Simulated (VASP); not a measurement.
Set up this calculation in VASP 6.6.1, as the native input.

```yaml
Task: relaxation of the atoms
Functional: PBE
Potentials_or_basis: VASP PAW PBE potentials, release 64 (C)
Cutoff: 520 eV
k_mesh: 1 × 1 × 1
Occupations: fermi-dirac, width 0.02 eV
Spin: no spin polarisation
Dipole_correction: no
Further_INCAR_settings: LREAL = Auto; ALGO = Normal; EDIFF = 1e-07; NELMDL = -8; IBRION = 2; EDIFFG = -0.08; NSW = 45
```

The structure of C lies in POSCAR:

```
C
1.0
    9.8640000000      0.0000000000      0.0000000000
   -4.9320000000      8.5424750000      0.0000000000
    0.0000000000      0.0000000000     11.0000000000
C
32
Direct
    0.0000000000      0.0000000000      0.0909091000
    0.1666667000      0.0833333000      0.0909091000
    0.0000000000      0.2500000000      0.0909091000
    0.1666667000      0.3333333000      0.0909091000
    0.0000000000      0.5000000000      0.0909091000
    0.1666667000      0.5833333000      0.0909091000
    0.0000000000      0.7500000000      0.0909091000
    0.1666667000      0.8333333000      0.0909091000
    0.2500000000      0.0000000000      0.0909091000
    0.4166667000      0.0833333000      0.0909091000
    0.2500000000      0.2500000000      0.0909091000
    0.4166667000      0.3333333000      0.0909091000
    0.2500000000      0.5000000000      0.0909091000
    0.4166667000      0.5833333000      0.0909091000
    0.2500000000      0.7500000000      0.0909091000
    0.4166667000      0.8333333000      0.0909091000
    0.5000000000      0.0000000000      0.0909091000
    0.6666667000      0.0833333000      0.0909091000
    0.5000000000      0.2500000000      0.0909091000
    0.6666667000      0.3333333000      0.0909091000
    0.5000000000      0.5000000000      0.0909091000
    0.6666667000      0.5833333000      0.0909091000
    0.5000000000      0.7500000000      0.0909091000
    0.6666667000      0.8333333000      0.0909091000
    0.7500000000      0.0000000000      0.0909091000
    0.9166667000      0.0833333000      0.0909091000
    0.7500000000      0.2500000000      0.0909091000
    0.9166667000      0.3333333000      0.0909091000
    0.7500000000      0.5000000000      0.0909091000
    0.9166667000      0.5833333000      0.0909091000
    0.7500000000      0.7500000000      0.0909091000
    0.9166667000      0.8333333000      0.0909091000
```

One way to write it, as run:

INCAR

```
SYSTEM = C
PREC = Accurate
ENCUT = 520
EDIFF = 1E-7
ISMEAR = -1
SIGMA = 0.02
LREAL = Auto
LASPH = .True.
NELM = 120
ALGO = Normal
ISIF = 2
LWAVE = .False.
LCHARG = .False.
GGA = PE
IBRION = 2
NSW = 45
EDIFFG = -0.08
GGA_COMPAT = .False.
NELMIN = 4
NELMDL = -8
```

KPOINTS

```
regular mesh
0
Gamma
  1 1 1
  0 0 0
```

Potentials or basis: VASP PAW PBE potentials, release 64 (C).

Launch:

```bash
$ cat potpaw_PBE.64/C/POTCAR > POTCAR
$ mpirun -np 1 vasp_gam > vasp.out
```

Run time: 4 min on 1 thread of Intel Xeon 8481C, on a shared host, peak memory 0.88 GiB.
